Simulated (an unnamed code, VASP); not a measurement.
## CaCo2: VASP beside the unnamed code

The input INCAR:

```
SYSTEM = CaCo2
  PREC = Accurate
  ENCUT = 520
  EDIFF = 1E-6
  ISMEAR = 0
  SIGMA = 0.05
  LREAL = .FALSE.
  LASPH = .TRUE.
  NELM = 150
  ALGO = Normal
  ISIF = 2
  LWAVE = .FALSE.
  LCHARG = .FALSE.
  ISPIN = 2
  MAGMOM = 0 1.34 1.34
  LORBIT = 11
  LMAXMIX = 4
  GGA = PS
  NBANDS = 25
```

KPOINTS

```
Automatic mesh
0
G
  10 10 8
  0 0 0
```

POSCAR

```
CaCo2
1.0
    3.7512521727      0.0000000000      0.0000000000
   -1.8756260864      3.2486796776      0.0000000000
    0.0000000000      0.0000000000      4.3345186680
Ca Co
1 2
Direct
    0.0000000000      0.0000000000      0.0000000000
    0.3333333333      0.6666666667      0.5000000000
    0.6789793610      0.3579587221      0.5000000000
```

Input for the unnamed code:

```yaml
crystal:
  lattice:
    - [3.7512521727, 0.0, 0.0]
    - [-1.8756260864, 3.2486796776, 0.0]
    - [0.0, 0.0, 4.334518668]
  atoms:
    - { symbol: Ca, position: [0.0, 0.0, 0.0] }
    - { symbol: Co, position: [0.3333333333, 0.6666666667, 0.5], spin: 1.34 }
    - { symbol: Co, position: [0.678979361, 0.3579587221, 0.5], spin: 1.34 }
basis:
  ecutwfc: 420
  ecutrho_ratio: 4
kpoints:
  mp_grid: { grid: [10, 10, 8] }
hamiltonian:
  xc: pbesol
scf:
  occupations: { method: gaussian, width: 0.05 }
  lower_state_search: "off"
output:
  forces: true
  stress: true
  eigenvalues: true
  populations: true
magnetization:
  spin_polarized: true
checkpoint:
  read: start.run
  write: ck
  compress: false
  write_wavefunctions: false
  write_every: 100000
```

Alike in both runs: task single point; functional PBEsol; k mesh 10 × 10 × 8; occupations gaussian, width 0.05 eV; collinear spin.

|  | VASP | unnamed code |
| --- | --- | --- |
| version | VASP 6.6.1 | unnamed code |
| potentials or method | VASP PAW PBE potentials, release 64 (Ca_sv, Co) | scalar-relativistic, plane waves, PAW |
| plane-wave cutoff (eV) | 520 | 420 |
| valence electrons in the cell | 28 | 44 |

|  | VASP | unnamed code | unnamed code less VASP |
| --- | --- | --- | --- |
| gap on the k mesh at the Fermi level (eV) | none | none | - |
| pressure (GPa) | 0.2 | 0.3 | +0.17 |
| traceless stress, the component that is largest in VASP (GPa) | -2.31 | -2.30 | +0.013 |
| rms of the force components (eV/Å) | 0.490 | 0.508 | +0.0177 |
| net moment per atom (μB) | 0.72 | 0.72 | +0.005 |
| size of the moment on the site where the two differ most (μB) | 0.07 | 0.09 | +0.021 |

VASP's potentials were made for PBE, not for PBEsol. Site moments also hang on the region over which each program counts them. Atom by atom the forces differ by 0.018 eV/Å (rms over components). A gap of «none» marks a metal or a gap that the smearing closes. The functional is the same, so the differences come from potentials, cutoffs and numerics. VASP's potentials hold 28 valence electrons a cell and the unnamed code's 44, so a difference there can come from the potentials and not from the codes.

How long it took:

|  | VASP | unnamed code |
| --- | --- | --- |
| wall time | not given | 20 s |
| run on | 1 core | 4 threads |
| processor | Intel Xeon 8481C | not recorded |
| launch command | `mpirun -np 1 vasp_std > vasp.out` | `dft run input.yaml --threads 4 --pin off --max-ram 4096MiB --backend cpu --events-out ev --progress --plain --runs-dir out` |

Each time is that of a single run on a host shared with other jobs, which can slow it. A time includes anything else that the run computed. The unnamed code was a development build. These times show the scale of the cost.
